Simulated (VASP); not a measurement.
# Cu (I4mm) in VASP: notebook, part 2 of 2

VASP 6.6.1. Earlier steps stand in the parts before.

### Step 3. Single point, PBE (atom 1 (Cu) moved +0.420 Å towards its neighbour atom 8 (Cu) at 3.615 Å)

INCAR reads:

```
  PREC = Accurate
  ENCUT = 520
  EDIFF = 1E-7
  ISMEAR = 0
  SIGMA = 0.15
  LREAL = F
  LASPH = T
  NELM = 100
  ALGO = Fast
  ISIF = 2
  LWAVE = F
  LCHARG = F
  GGA = PE
  NBANDS = 54
```

KPOINTS reads:

```
regular mesh
0
Gamma
  12 12 12
```

POSCAR reads:

```
Cu
1.0
   -3.6150000000      3.6150000000      0.0000000000
   -3.6150000000      0.0000000000      3.6150000000
    0.0000000000      3.6150000000      3.6150000000
Cu
8
Direct
   -0.0580912863     -0.0580912863      0.0580912863
    0.5000000000      0.0000000000      0.0000000000
    0.0000000000      0.5000000000      0.0000000000
    0.0000000000      0.0000000000      0.5000000000
    0.5000000000      0.5000000000      0.0000000000
    0.5000000000      0.0000000000      0.5000000000
    0.0000000000      0.5000000000      0.5000000000
    0.5000000000      0.5000000000      0.5000000000
```

Potentials or basis: VASP PAW PBE potentials, release 64 (Cu).

Run with:

```bash
$ cat potpaw_PBE.64/Cu/POTCAR > POTCAR
$ mpirun -np 1 vasp_std > vasp.out
```

OUTCAR:

```text
PREC = Accurate
   ENCUT = 520
   EDIFF = 1E-7
   ISMEAR = 0
   LREAL = F
   LASPH = T
   NELM = 100
   ISIF = 2
   GGA = PE

 ion  position               nearest neighbor table
   1  0.942  0.942  0.058-   2 2.28   3 2.28   6 2.28   7 2.28   4 2.59   5 2.59   5 2.59   4 2.59

   2  0.500  0.000  0.000-   1 2.28   5 2.56   6 2.56   4 2.56   6 2.56   8 2.56   3 2.56   5 2.56
                             8 2.56   3 2.56   4 2.56
   3  0.000  0.500  0.000-   1 2.28   5 2.56   7 2.56   4 2.56   7 2.56   8 2.56   2 2.56   4 2.56
                             2 2.56   5 2.56   8 2.56
   4  0.000  0.000  0.500-   6 2.56   7 2.56   2 2.56   3 2.56   3 2.56   7 2.56   8 2.56   2 2.56
                             6 2.56   8 2.56   1 2.59   1 2.59
   5  0.500  0.500  0.000-   2 2.56   3 2.56   8 2.56   6 2.56   7 2.56   8 2.56   2 2.56   6 2.56
                             3 2.56   7 2.56   1 2.59   1 2.59
   6  0.500  0.000  0.500-   1 2.28   2 2.56   4 2.56   8 2.56   2 2.56   5 2.56   5 2.56   7 2.56
                             8 2.56   4 2.56   7 2.56
   7  0.000  0.500  0.500-   1 2.28   3 2.56   4 2.56   8 2.56   3 2.56   5 2.56   4 2.56   6 2.56
                             5 2.56   6 2.56   8 2.56
   8  0.500  0.500  0.500-   5 2.56   6 2.56   7 2.56   2 2.56   3 2.56   5 2.56   2 2.56   4 2.56
                             6 2.56   3 2.56   4 2.56   7 2.56

  LATTYP: Found a face centered cubic cell.
 ALAT       =     7.2300000000

  Lattice vectors:

 A1 = (  -3.6150000000,   3.6150000000,   0.0000000000)
 A2 = (  -3.6150000000,   0.0000000000,   3.6150000000)
 A3 = (   0.0000000000,   3.6150000000,   3.6150000000)

Analysis of symmetry for initial positions (statically):
=====================================================================
 Subroutine PRICEL returns:
 Original cell was already a primitive cell.

 Routine SETGRP: Setting up the symmetry group for a
 face centered cubic supercell.

 Subroutine GETGRP returns: Found  8 space group operations
 (whereof  8 operations were pure point group operations)
 out of a pool of 48 trial point group operations.

The static configuration has the point symmetry C_4v.

Analysis of symmetry for dynamics (positions and initial velocities):
=====================================================================
 Subroutine PRICEL returns:
[... 155 lines left out ...]
  energy-cutoff  :      520.00
  volume of cell :       94.48
 maximum number of plane-waves:      2637
 NGX is ok and might be reduce to    40

 number of electron      88.0000006 magnetization

 Free energy of the ion-electron system (eV)
  ---------------------------------------------------
  ext. energy  EPLUGINS =         0.00000000
  ---------------------------------------------------
  free energy    TOTEN  =       -29.17519771 eV

  energy without entropy =      -29.15353139  energy(sigma->0) =      -29.16436455

 E-fermi :   7.6065     XC(G=0): -12.7080

 val. band max:        7.5950993541   @ k =   0.0000  -0.3333   0.2500
 cond. band min:       7.6089120760   @ k =   0.4167   0.0833   0.0000
 fundamental gap:      0.0138127219
 Fermi energy:         7.6064938437

 k-point     1 :       0.0000    0.0000    0.0000
  band No.  band energies     occupation
      1      -1.7769      2.00000
      2       2.4609      2.00000
      3       2.4640      2.00000
      4       2.4640      2.00000
      5       2.4938      2.00000
      6       2.6049      2.00000
[... 1357 lines left out ...]
     53      15.4532      0.00000
     54      16.3123      0.00000

 [... further k-points ...]

------------------------ aborting loop because EDIFF is reached ----------------------------------------

  FORCE on cell =-STRESS in cart. coord.  units (eV):
  Direction    XX          YY          ZZ          XY          YZ          ZX
  --------------------------------------------------------------------------------------
  -------------------------------------------------------------------------------------
  Total        3.2366050      3.7056079      3.7056079      0.0000000      0.0000000      0.0000000
  in kB       54.8839522     62.8369578     62.8369578      0.0000000      0.0000000      0.0000000
  external PRESSURE =      60.1859559 kB  Pullay stress =       0.0000000 kB

 VOLUME and BASIS-vectors are now :
 -----------------------------------------------------------------------------
  energy-cutoff  :      520.00
  volume of cell :       94.48
      direct lattice vectors                 reciprocal lattice vectors
    -3.615000000  3.615000000  0.000000000    -0.138312586  0.138312586 -0.138312586
    -3.615000000  0.000000000  3.615000000    -0.138312586 -0.138312586  0.138312586
     0.000000000  3.615000000  3.615000000     0.138312586  0.138312586  0.138312586

 POSITION                                       TOTAL-FORCE (eV/Angst)
 -----------------------------------------------------------------------------------
     -6.81000      3.61500      3.61500        -3.312163      0.000000      0.000000
     -1.80750      1.80750      0.00000         0.831253     -1.056436      0.000000
     -1.80750      0.00000      1.80750         0.831253      0.000000     -1.056436
      0.00000      1.80750      1.80750        -0.003818      0.000000      0.000000
     -3.61500      1.80750      1.80750        -0.003818     -0.000000      0.000000
     -1.80750      3.61500      1.80750         0.831253      0.000000      1.056436
     -1.80750      1.80750      3.61500         0.831253      1.056436      0.000000
     -3.61500      3.61500      3.61500        -0.005214      0.000000      0.000000
 -----------------------------------------------------------------------------------
    total drift:                                0.000242     -0.000002     -0.000002

  FREE ENERGIE OF THE ION-ELECTRON SYSTEM (eV)
  ---------------------------------------------------
  free  energy   TOTEN  =       -29.1751977097 eV

  energy  without entropy=      -29.1535313862  energy(sigma->0) =      -29.16436455
```

OSZICAR:

```text
N       E                     dE             d eps       ncg     rms          rms(c)
DAV:   1     0.807693554048E+03    0.80769E+03   -0.36776E+04 17612   0.288E+03
DAV:   2     0.793889498281E+02   -0.72830E+03   -0.70887E+03 17604   0.509E+02
DAV:   3    -0.315292425132E+02   -0.11092E+03   -0.10421E+03 17814   0.245E+02
[... 11 lines left out ...]
RMM:  15    -0.291752157065E+02   -0.11038E-04   -0.77946E-05 23613   0.582E-02    0.289E-02
RMM:  16    -0.291752045397E+02    0.11167E-04   -0.25768E-05 20679   0.400E-02    0.148E-02
RMM:  17    -0.291751979013E+02    0.66385E-05   -0.16354E-05 19936   0.332E-02    0.207E-03
RMM:  18    -0.291751977736E+02    0.12763E-06   -0.47228E-06 19400   0.122E-02    0.982E-04
RMM:  19    -0.291751977097E+02    0.63923E-07   -0.72559E-07 17182   0.807E-03
   1 F= -.29175198E+02 E0= -.29164365E+02  d E =-.216663E-01
```

stdout:

```text
POSCAR found type information on POSCAR Cu
 POSCAR found :  1 types and       8 ions
 scaLAPACK will be used
 LDA part: xc-table for (Slater+PW92), standard interpolation
 POSCAR, INCAR and KPOINTS ok, starting setup
 FFT: planning ... GRIDC
 FFT: planning ... GRID_SOFT
 FFT: planning ... GRID
 WAVECAR not read
 entering main loop
```

Wall time 9.4 min (1 thread of Intel Xeon 6975P-C (Granite Rapids), shared host); peak memory 0.65 GiB.

Results:

- Free energy: -29.1752 eV
- Pressure: 6.0 GPa
- Largest force: 3.312 eV/Å
- Band gap on the k mesh: zero (bands 44 and 45 overlap by 1.63 eV)

Forces in eV/Å, atoms in the order of the input:
```
Cu  -3.312  0.000  0.000
Cu   0.831 -1.056  0.000
Cu   0.831  0.000 -1.056
Cu  -0.004  0.000  0.000
Cu  -0.004  0.000  0.000
Cu   0.831  0.000  1.056
Cu   0.831  1.056  0.000
Cu  -0.005  0.000  0.000
```

Stress tensor (GPa, compression positive):
```
5.49 0.00 0.00
0.00 6.28 0.00
0.00 0.00 6.28
```

Levels at points of the mesh, in eV from the Fermi level:
```csv
k point,band 42,band 43,band 44,band 45,band 46,band 47
"(0.00, 0.00, 0.00)",-1.04,-0.82,-0.80,-0.80,1.48,1.48
"(0.50, 0.00, 0.00)",-1.58,0.66,0.83,0.85,0.96,1.05
"(0.50, 0.50, 0.00)",-1.55,-0.36,-0.35,-0.35,-0.35,5.82
"(0.00, 0.50, 0.50)",-1.51,-0.53,-0.34,-0.30,-0.16,5.94
```

Caveat: the cell differs from its parent crystal (atom 1 (Cu) moved +0.420 Å towards its neighbour atom 8 (Cu) at 3.615 Å); the cell stands under pressure; forces of over 1 eV/Å act on the atoms, so gaps and moduli don't describe the material at rest.

### Step 4. Single point, PBE (atom 1 (Cu) moved +0.300 Å towards its neighbour atom 8 (Cu) at 3.615 Å)

INCAR reads:

```
SYSTEM = Cu
  PREC = Accurate
  ENCUT = 520
  EDIFF = 1E-7
  ISMEAR = 0
  SIGMA = 0.15
  LREAL = .False.
  LASPH = .True.
  NELM = 60
  ALGO = Fast
  ISIF = 2
  LWAVE = .False.
  LCHARG = .True.
  GGA = PE
  LELF = .True.
  LVHAR = .True.
  NBANDS = 54
```

KPOINTS reads:

```
Automatic mesh
0
Gamma
  12 12 12
  0 0 0
```

Edit POSCAR of step 3 so:

```diff
@@ -8,3 +8,3 @@
 Direct
-   -0.0580912863     -0.0580912863      0.0580912863
+   -0.0414937759     -0.0414937759      0.0414937759
     0.5000000000      0.0000000000      0.0000000000
```

Run with:

```bash
$ cat potpaw_PBE.64/Cu/POTCAR > POTCAR
$ mpirun -np 1 vasp_std > vasp.out
```

Wall time 9.5 min (1 thread of Intel Xeon 6975P-C (Granite Rapids), shared host); peak memory 0.65 GiB.

Results (log left out):

```
Free energy            : -29.5067 eV
Pressure               : 4.2 GPa
Largest force          : 2.238 eV/Å
Band gap on the k mesh : zero (bands 44 and 45 overlap by 1.75 eV)
```

Forces on the atoms (eV/Å):
```
Cu  -2.238  0.000  0.000
Cu   0.563 -0.666  0.000
Cu   0.563  0.000 -0.666
Cu  -0.004  0.000  0.000
Cu  -0.004  0.000  0.000
Cu   0.563  0.000  0.666
Cu   0.563  0.666  0.000
Cu  -0.005  0.000  0.000
```

Stress tensor (GPa, compression positive):
```
4.06 0.00 0.00
0.00 4.29 0.00
0.00 0.00 4.29
```

Levels at points of the mesh, in eV from the Fermi level:
| k point | band 42 | band 43 | band 44 | band 45 | band 46 | band 47 |
| --- | --- | --- | --- | --- | --- | --- |
| (0.00, 0.00, 0.00) | -1.03 | -0.90 | -0.89 | -0.89 | 1.48 | 1.48 |
| (0.50, 0.00, 0.00) | -1.59 | 0.73 | 0.86 | 0.88 | 0.95 | 1.01 |
| (0.50, 0.50, 0.00) | -1.53 | -0.34 | -0.34 | -0.34 | -0.34 | 5.93 |
| (0.00, 0.50, 0.50) | -1.50 | -0.47 | -0.34 | -0.31 | -0.20 | 6.05 |

Caveat: the cell differs from its parent crystal (atom 1 (Cu) moved +0.300 Å towards its neighbour atom 8 (Cu) at 3.615 Å); the cell stands under pressure; forces of over 1 eV/Å act on the atoms, so gaps and moduli don't describe the material at rest.

### Step 5. Single point, PBE (atom 1 (Cu) moved -0.600 Å towards its neighbour atom 8 (Cu) at 3.615 Å)

INCAR reads:

```
PREC = Accurate
ENCUT = 520
EDIFF = 1E-6
ISMEAR = 0
SIGMA = 0.15
LREAL = F
LASPH = T
NELM = 80
ALGO = Fast
ISIF = 2
LWAVE = F
LCHARG = T
GGA = PE
LELF = T
LVHAR = T
NBANDS = 54
```

KPOINTS reads:

```
Automatic mesh
0
Gamma
  12 12 12
```

Edit POSCAR of step 4 so:

```diff
@@ -8,3 +8,3 @@
 Direct
-   -0.0414937759     -0.0414937759      0.0414937759
+    0.0829875519      0.0829875519     -0.0829875519
     0.5000000000      0.0000000000      0.0000000000
```

Potentials or basis: VASP PAW PBE potentials, release 64 (Cu).

Run with:

```bash
$ cat potpaw_PBE.64/Cu/POTCAR > POTCAR
$ mpirun -np 1 vasp_std > vasp.out
```

OUTCAR:

```text
PREC = Accurate
   ENCUT = 520
   EDIFF = 1E-6
   ISMEAR = 0
   LREAL = F
   LASPH = T
   NELM = 80
   ISIF = 2
   GGA = PE

 ion  position               nearest neighbor table
   1  0.083  0.083  0.917-   2 2.17   3 2.17   6 2.17   7 2.17   4 2.63   4 2.63   5 2.63   5 2.63

   2  0.500  0.000  0.000-   1 2.17   5 2.56   6 2.56   4 2.56   6 2.56   8 2.56   3 2.56   5 2.56
                             8 2.56   3 2.56   4 2.56
   3  0.000  0.500  0.000-   1 2.17   5 2.56   7 2.56   4 2.56   7 2.56   8 2.56   2 2.56   4 2.56
                             2 2.56   5 2.56   8 2.56
   4  0.000  0.000  0.500-   6 2.56   7 2.56   2 2.56   3 2.56   3 2.56   7 2.56   8 2.56   2 2.56
                             6 2.56   8 2.56   1 2.63   1 2.63
[... 1591 lines left out ...]
  external PRESSURE =     101.6275113 kB  Pullay stress =       0.0000000 kB

 VOLUME and BASIS-vectors are now :
 -----------------------------------------------------------------------------
  energy-cutoff  :      520.00
  volume of cell :       94.48
      direct lattice vectors                 reciprocal lattice vectors
    -3.615000000  3.615000000  0.000000000    -0.138312586  0.138312586 -0.138312586
    -3.615000000  0.000000000  3.615000000    -0.138312586 -0.138312586  0.138312586
     0.000000000  3.615000000  3.615000000     0.138312586  0.138312586  0.138312586

 POSITION                                       TOTAL-FORCE (eV/Angst)
 -----------------------------------------------------------------------------------
     -0.60000      3.61500      3.61500         5.182312      0.000000     -0.000000
     -1.80750      1.80750      0.00000        -1.293830      1.884163     -0.000000
     -1.80750      0.00000      1.80750        -1.293830      0.000000      1.884163
      0.00000      1.80750      1.80750        -0.002238      0.000000     -0.000000
     -3.61500      1.80750      1.80750        -0.002238     -0.000000     -0.000000
     -1.80750      3.61500      1.80750        -1.293830      0.000000     -1.884163
     -1.80750      1.80750      3.61500        -1.293830     -1.884163     -0.000000
     -3.61500      3.61500      3.61500        -0.002517      0.000000     -0.000000
 -----------------------------------------------------------------------------------
    total drift:                               -0.000445      0.000001      0.000001

  FREE ENERGIE OF THE ION-ELECTRON SYSTEM (eV)
  ---------------------------------------------------
  free  energy   TOTEN  =       -28.4152320722 eV

  energy  without entropy=      -28.3928031134  energy(sigma->0) =      -28.40401759
```

OSZICAR:

```text
N       E                     dE             d eps       ncg     rms          rms(c)
DAV:   1     0.812308137313E+03    0.81231E+03   -0.36821E+04 17604   0.289E+03
DAV:   2     0.812696175392E+02   -0.73104E+03   -0.71154E+03 17604   0.512E+02
DAV:   3    -0.305210887196E+02   -0.11179E+03   -0.10514E+03 17852   0.246E+02
DAV:   4    -0.353166618500E+02   -0.47956E+01   -0.47460E+01 19508   0.722E+01
DAV:   5    -0.353918580394E+02   -0.75196E-01   -0.75176E-01 20230   0.973E+00    0.214E+01
RMM:   6    -0.307116001608E+02    0.46803E+01   -0.66133E+01 18584   0.950E+01    0.108E+01
RMM:   7    -0.284564446303E+02    0.22552E+01   -0.13511E+01 18262   0.467E+01    0.255E+00
RMM:   8    -0.284470145169E+02    0.94301E-02   -0.68856E-01 19614   0.625E+00    0.165E+00
RMM:   9    -0.284101434838E+02    0.36871E-01   -0.26355E-01 19467   0.446E+00    0.361E-01
RMM:  10    -0.284165904454E+02   -0.64470E-02   -0.94739E-02 22228   0.201E+00    0.168E-01
RMM:  11    -0.284167156163E+02   -0.12517E-03   -0.14825E-02 22733   0.798E-01    0.165E-01
RMM:  12    -0.284157053362E+02    0.10103E-02   -0.37390E-03 19349   0.506E-01    0.169E-01
RMM:  13    -0.284152112838E+02    0.49405E-03   -0.13359E-03 19906   0.311E-01    0.544E-02
RMM:  14    -0.284152280896E+02   -0.16806E-04   -0.46710E-04 23190   0.132E-01    0.313E-02
RMM:  15    -0.284152467778E+02   -0.18688E-04   -0.12731E-04 19373   0.990E-02    0.302E-02
RMM:  16    -0.284152322251E+02    0.14553E-04   -0.54387E-05 18936   0.870E-02    0.575E-03
RMM:  17    -0.284152321667E+02    0.58482E-07   -0.24895E-05 19626   0.325E-02    0.237E-03
RMM:  18    -0.284152320722E+02    0.94416E-07   -0.50691E-06 15631   0.163E-02
   1 F= -.28415232E+02 E0= -.28404018E+02  d E =-.224290E-01
```

It took 15 min on 1 thread of AMD EPYC 9R45 (Zen 5), shared host; peak memory 0.62 GiB.

What came out:

| Item | Value |
| --- | --- |
| Free energy | -28.4152 eV |
| Pressure | 10.2 GPa |
| Largest force | 5.182 eV/Å |
| Band gap on the k mesh | zero (bands 44 and 45 overlap by 1.44 eV) |

Forces on the atoms (eV/Å):
```
Cu   5.182  0.000  0.000
Cu  -1.294  1.884  0.000
Cu  -1.294  0.000  1.884
Cu  -0.002  0.000  0.000
Cu  -0.002  0.000  0.000
Cu  -1.294  0.000 -1.884
Cu  -1.294 -1.884  0.000
Cu  -0.003  0.000  0.000
```

Stress tensor (GPa, compression positive):
```
 8.15  0.00  0.00
 0.00 11.17  0.00
 0.00  0.00 11.17
```

Levels at points of the mesh, in eV from the Fermi level:
```csv
k point,band 42,band 43,band 44,band 45,band 46,band 47
"(0.00, 0.00, 0.00)",-1.07,-0.70,-0.64,-0.64,1.46,1.46
"(0.50, 0.00, 0.00)",-1.55,0.55,0.79,0.80,0.96,1.12
"(0.50, 0.50, 0.00)",-1.57,-0.40,-0.38,-0.38,-0.38,5.66
"(0.00, 0.50, 0.50)",-1.52,-0.62,-0.33,-0.30,-0.11,5.78
```

Caveat: the cell differs from its parent crystal (atom 1 (Cu) moved -0.600 Å towards its neighbour atom 8 (Cu) at 3.615 Å); the cell stands under pressure; forces of over 1 eV/Å act on the atoms, so gaps and moduli don't describe the material at rest.

### Step 6. The runs side by side

```csv
cell,further INCAR settings,gap on the mesh (eV),pressure (GPa),largest force (eV/Å)
"as given, atomic positions A",ALGO = Fast; EDIFF = 1e-07; NBANDS = 54,none,8.7,4.53
"as given, atomic positions B",ALGO = Fast; EDIFF = 1e-07; NBANDS = 54,none,6.0,3.31
"as given, atomic positions C",ALGO = Fast; EDIFF = 1e-07; NBANDS = 54,none,4.2,2.24
"as given, atomic positions D",ALGO = Fast; EDIFF = 1e-06; NBANDS = 54,none,10.2,5.18
```

Alike in all rows: task single point; level PBE; potentials or basis VASP PAW PBE potentials, release 64 (Cu); no spin polarisation; k mesh 12 × 12 × 12; cutoff (eV) 520; smearing gaussian 0.15 eV.

Caveats: the cell stands under pressure; forces of over 1 eV/Å act on the atoms, so gaps and moduli don't describe the material at rest.

Total energies depend on the potentials used, so only differences within one code and one set of settings carry meaning.

The gap in the log of VASP goes by the Fermi energy; the results here count the filled bands.